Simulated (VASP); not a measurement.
BeAs3:

```xyz
8
Lattice="8.2690 0.0000 0.0000 -4.1345 7.1612 0.0000 0.0000 0.0000 3.5757" Properties=species:S:1:pos:R:3 pbc="T T T"
Be    0.0000    4.7741    0.8939
Be    4.1345    2.3871    2.6818
As    4.1345    3.8433    0.8939
As   -1.2611    5.5022    2.6818
As    2.8734    1.6590    0.8939
As    0.0000    3.3179    2.6818
As    5.3956    1.6590    0.8939
As    1.2611    5.5022    2.6818
```

```yaml
Program: VASP 6.6.1
Task: relaxation of cell and atoms
Functional: PBE
Potentials_or_basis: VASP PAW PBE potentials, release 64 (Be, As)
Cutoff: 600 eV
k_mesh: 3 × 3 × 6
Occupations: gaussian, width 0.1 eV
Spin: no spin polarisation
```

At the start: pressure 0.9 GPa; volume 26.47 Å³/atom.

Task: Where does the relaxation end?

Result: Over 7 steps the energy falls by 3.4 meV/atom and the volume is 26.55 Å³/atom (+0.3 %); space group P6_3/mmc (No. 194, to 0.1 Å) before and after.

The path:
| step | energy change (eV) | largest force (eV/Å) | pressure (GPa) | volume (Å³) |
| --- | --- | --- | --- | --- |
| 1 | 0.0000 | 0.2106 | 0.94 | 211.74 |
| 2 | -0.0152 | 0.1861 | -0.77 | 216.55 |
| 3 | -0.0199 | 0.0591 | -0.23 | 214.95 |
| 4 | -0.0232 | 0.0756 | -0.07 | 214.46 |
| 5 | -0.0234 | 0.0543 | -0.10 | 214.54 |
| 6 | -0.0244 | 0.0493 | -0.11 | 214.00 |
| 7 | -0.0272 | 0.0348 | -0.14 | 212.40 |

Final structure:
```
CELL_PARAMETERS angstrom
8.21874 0.00000 0.00000
-4.10937 7.11764 0.00000
0.00000 0.00000 3.63082
ATOMIC_POSITIONS crystal
Be 0.33333 0.66667 0.25000
Be 0.66667 0.33333 0.75000
As 0.76934 0.53869 0.25000
As 0.23066 0.76934 0.75000
As 0.46131 0.23066 0.25000
As 0.23066 0.46131 0.75000
As 0.76934 0.23066 0.25000
As 0.53869 0.76934 0.75000
```

Caveat: this functional lacks dispersion, which binds layers or chains, so the pressure and a relaxed spacing across them are unreliable.

Timing: the PBE cell relaxation behind this (8 atoms in its input) needed 13 min on one MPI rank of Intel Xeon 8259CL. Launch command: `mpirun -np 1 vasp_std > vasp.out`. The host was shared, so the time is rough.
